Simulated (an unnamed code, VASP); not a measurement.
# AlIn2As3 in VASP and in the unnamed code

INCAR

```
PREC = Accurate ; ENCUT = 600
EDIFF = 1E-6 ; ISMEAR = 0
SIGMA = 0.1 ; LREAL = F
LASPH = T ; NELM = 60
ALGO = Normal ; ISIF = 3
LWAVE = F ; LCHARG = F
GGA = PE ; IBRION = 2
NSW = 100 ; EDIFFG = -0.01
```

KPOINTS

```
regular mesh
0
Gamma
  12 12 4
```

Contents of POSCAR:

```
AlIn2As3
1.0
    4.2617773046      0.0000000000      0.0000000000
   -2.1308886523      3.6908074111      0.0000000000
    0.0000000000      0.0000000000     10.4573593268
Al In As
1 2 3
Direct
    0.0000000000      0.0000000000      0.0002005589
    0.3333333333      0.6666666667      0.6722687870
    0.6666666667      0.3333333333      0.3260544066
    0.0000000000      0.0000000000      0.7637713837
    0.3333333333      0.6666666667      0.4179270816
    0.6666666667      0.3333333333      0.0697777822
```

Input for the unnamed code:

```yaml
crystal:
  lattice:
    - [4.2617773046, 0.0, 0.0]
    - [-2.1308886523, 3.6908074111, 0.0]
    - [0.0, 0.0, 10.4573593268]
  atoms:
    - { symbol: Al, position: [0.0, 0.0, 0.0002005589] }
    - { symbol: In, position: [0.3333333333, 0.6666666667, 0.672268787] }
    - { symbol: In, position: [0.6666666667, 0.3333333333, 0.3260544066] }
    - { symbol: As, position: [0.0, 0.0, 0.7637713837] }
    - { symbol: As, position: [0.3333333333, 0.6666666667, 0.4179270816] }
    - { symbol: As, position: [0.6666666667, 0.3333333333, 0.0697777822] }
basis:
  ecutwfc: 420
kpoints:
  mp_grid: { grid: [12, 12, 4] }
hamiltonian:
  xc: pbe
scf:
  occupations: { method: gaussian, width: 0.1 }
output:
  forces: true
  stress: true
  eigenvalues: true
relax:
  adjacent_minimum: "off"
  f_tol: 0.01
  max_steps: 80
  cell: { stress_tol: 0.05 }
```

Alike in both runs: task relaxation of cell and atoms; functional PBE; k mesh 12 × 12 × 4; occupations gaussian, width 0.1 eV; no spin polarisation.

```csv
,VASP,unnamed code
version,VASP 6.6.1,unnamed code
potentials or method,"VASP PAW PBE potentials, release 64 (Al, In_d, As)","scalar-relativistic, plane waves, PAW"
plane-wave cutoff (eV),600,420
valence electrons in the cell,44,74
```

|  | VASP | unnamed code | unnamed code less VASP |
| --- | --- | --- | --- |
| gap on the k mesh at the Fermi level, each at its own relaxed structure (eV) | none | none | - |
| relaxed volume (Å³/atom) | 27.49 | 27.44 | -0.045 |
| relaxed length of the cell vector where the two differ most in proportion (Å) | 10.469 | 10.463 | -0.0068 |

A gap of «none» marks a metal or a gap that the smearing closes. VASP's potentials hold 44 valence electrons a cell and the unnamed code's 74, so a difference there can come from the potentials and not from the codes.

Cost of the runs:

|  | VASP | unnamed code |
| --- | --- | --- |
| wall time | not given | 206 s |
| run on | 1 core | 1 thread |
| processor | Intel Xeon 8259CL | Intel Xeon at 2.7 GHz |
| launch command | `mpirun -np 1 vasp_std > vasp.out` | `dft run input.yaml --threads 1 --pin off --max-ram 2560MiB --backend cpu --events-out ev --progress --plain --runs-dir out` |

Each run was timed once on a host shared with other jobs, which can slow it. The unnamed code's time covers its whole relaxation, of 4 steps. The unnamed code was a development build. These times show the scale of the cost.
